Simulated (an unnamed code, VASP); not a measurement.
# One calculation of Yb, two programs

File POSCAR:

```
Yb
1.0
   -2.1514830000      2.1514830000      2.1514830000
    2.1514830000     -2.1514830000      2.1514830000
    2.1514830000      2.1514830000     -2.1514830000
Yb
1
Direct
    0.0000000000      0.0000000000      0.0000000000
```

Contents of INCAR.step1:

```
SYSTEM = Yb
  PREC = Accurate
  ENCUT = 520
  ISMEAR = -1
  SIGMA = 0.05
  LREAL = .FALSE.
  LASPH = .TRUE.
  NELM = 150
  ISPIN = 2
  MAGMOM = 1
  LMAXMIX = 6
  NBANDS = 22
  GGA = PE
  ALGO = Normal
  EDIFF = 1E-4
  LWAVE = .TRUE.
  LCHARG = .FALSE.
```

INCAR.step2

```
SYSTEM = Yb
  PREC = Accurate
  ENCUT = 520
  EDIFF = 1E-6
  ISMEAR = -1
  SIGMA = 0.05
  LREAL = .FALSE.
  LASPH = .TRUE.
  NELM = 150
  ALGO = Normal
  ISIF = 2
  LWAVE = .FALSE.
  LCHARG = .TRUE.
  ISPIN = 2
  MAGMOM = 1
  LORBIT = 11
  LMAXMIX = 6
  METAGGA = R2SCAN
  LMIXTAU = .TRUE.
  LELF = .TRUE.
  LVHAR = .TRUE.
  NBANDS = 22
  ISTART = 1
```

KPOINTS

```
regular mesh
0
G
  9 9 9
  0 0 0
```

File input.yaml:

```yaml
crystal:
  lattice:
    - [-2.151483, 2.151483, 2.151483]
    - [2.151483, -2.151483, 2.151483]
    - [2.151483, 2.151483, -2.151483]
  atoms:
    - { symbol: Yb, position: [0.0, 0.0, 0.0], spin: 1.0 }
hamiltonian:
  xc: r2scan
  pseudopotentials: { kind: paw }
magnetization:
  spin_polarized: true
kpoints:
  mp_grid: { grid: [9, 9, 9] }
scf:
  occupations: { method: fermi_dirac, width: 0.05 }
output:
  forces: true
  stress: true
  eigenvalues: true
  write_density: true
  write_potential: true
  elf: true
  volumetric_format: npy
```

Alike in both runs: task single point; functional r2SCAN; k mesh 9 × 9 × 9; occupations fermi-dirac, width 0.05 eV; collinear spin.

|  | VASP | unnamed code |
| --- | --- | --- |
| version | VASP 6.6.1 | unnamed code |
| potentials or method | VASP PAW PBE potentials, release 64 (Yb) | unnamed-code PAW |
| plane-wave cutoff (eV) | 520 | 500 |
| valence electrons in the cell | 24 | 24 |

|  | VASP | unnamed code | unnamed code less VASP |
| --- | --- | --- | --- |
| gap on the k mesh at the Fermi level (eV) | none | none | - |
| pressure (GPa) | -2.6 | -2.7 | -0.07 |
| net moment per atom (μB) | 0.00 | 0.00 | 0.000 |

VASP's potentials were made for PBE, not for r2SCAN. A gap of «none» marks a metal or a gap that the smearing closes.

Spin-orbit coupling is off throughout. Noted on the unnamed code's run: the magnetic or orbital state may not be the lowest.

Run times:

|  | VASP | unnamed code |
| --- | --- | --- |
| wall time | not given | 9.8 s |
| run on | 1 core | 2 threads |
| processor | Intel Xeon Platinum 8259CL (Skylake/Cascade Lake) | Arm Neoverse V1 |
| launch command | `mpirun -np 1 vasp_std > vasp.out` | `dft run input.yaml --threads 2 --pin off --max-ram 5632MiB --backend cpu --events-out ev --progress --plain --runs-dir out` |

Each run was timed once on a host shared with other jobs, which can slow it. A run may also have computed things that aren't shown. The unnamed code was a development build.
